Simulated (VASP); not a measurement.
Here is a VASP 6.6.1 calculation.

File INCAR:

```
SYSTEM = HfC
PREC = Accurate
ENCUT = 600
EDIFF = 1E-6
ISMEAR = 0
SIGMA = 0.1
LREAL = .False.
LASPH = .True.
NELM = 120
ALGO = Normal
ISIF = 2
LWAVE = .False.
LCHARG = .True.
GGA = PE
LELF = .True.
LVHAR = .True.
NBANDS = 14
GGA_COMPAT = .False.
```

Contents of KPOINTS:

```
Automatic mesh
0
Gamma
  16 16 16
  0 0 0
```

Contents of POSCAR:

```
HfC
1.0
    0.0000000000      2.3250000000      2.3250000000
    2.3250000000      0.0000000000      2.3250000000
    2.3250000000      2.3250000000      0.0000000000
Hf C
1 1
Direct
    0.5000000000      0.5000000000      0.5000000000
    0.0000000000      0.0000000000      0.0000000000
```

Potentials or basis: VASP PAW PBE potentials, release 64 (Hf_pv, C).

Run with:

```bash
$ cat potpaw_PBE.64/Hf_pv/POTCAR potpaw_PBE.64/C/POTCAR > POTCAR
$ mpirun -np 1 vasp_std > vasp.out
```

(1) Estimate the pressure.

(2) Estimate the band gap on the k mesh.

## Answers

(1) -0.5 GPa.

(2) zero (bands 7 and 8 overlap by 1.42 eV).

Caveat: spin-orbit coupling is left out, which moves the levels of the heavy elements.

The PBE single point behind this (2 atoms in its input) took 80 s (wall time) on one MPI rank of Intel Xeon (Emerald Rapids). The host was shared with other jobs, which can slow a run.
